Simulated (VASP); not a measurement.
Set up this calculation in VASP 6.6.1, as the native input.

| Property | Result |
| --- | --- |
| Task | single point |
| Functional | PBE |
| Potentials or basis | VASP PAW PBE potentials, release 64 (Ac, P) |
| Cutoff | 500 eV |
| k mesh | 6 × 6 × 6 |
| Occupations | gaussian, width 0.05 eV |
| Spin | no spin polarisation |
| Dipole correction | no |
| Further INCAR settings | ALGO = Normal; EDIFF = 1e-06; NBANDS = 15 |

The structure of AcP lies in POSCAR:

```
AcP
1.0
    3.9812132359      0.0000000000      0.0000000000
    0.0000000000      3.9812132359      0.0000000000
    0.0000000000      0.0000000000      3.9812132359
Ac P
1 1
Direct
    0.0000000000      0.0000000000      0.0000000000
    0.5000000000      0.5000000000      0.5000000000
```

These files were run (other wordings do the same):

INCAR

```
  PREC = Accurate
  ENCUT = 500
  EDIFF = 1E-6
  ISMEAR = 0
  SIGMA = 0.05
  LREAL = False
  LASPH = True
  NELM = 200
  ALGO = Normal
  ISIF = 2
  LWAVE = False
  LCHARG = False
  GGA = PE
  NBANDS = 15
  GGA_COMPAT = False
  LMAXMIX = 6
```

KPOINTS

```
Automatic mesh
0
Gamma
  6 6 6
```

Potentials or basis: VASP PAW PBE potentials, release 64 (Ac, P).

Launch:

```bash
$ cat potpaw_PBE.64/Ac/POTCAR potpaw_PBE.64/P/POTCAR > POTCAR
$ mpirun -np 1 vasp_std > vasp.out
```

Results of the run:

```
Pressure               : -7.9 GPa
Band gap on the k mesh : zero (bands 8 and 9 overlap by 0.19 eV)
```

Caveat: the cell stands under tension; spin-orbit coupling is left out, which moves the levels of the heavy elements.

Wall time 33 s on 1 thread of Intel Xeon 8259CL (shared host), peak memory 0.19 GiB.
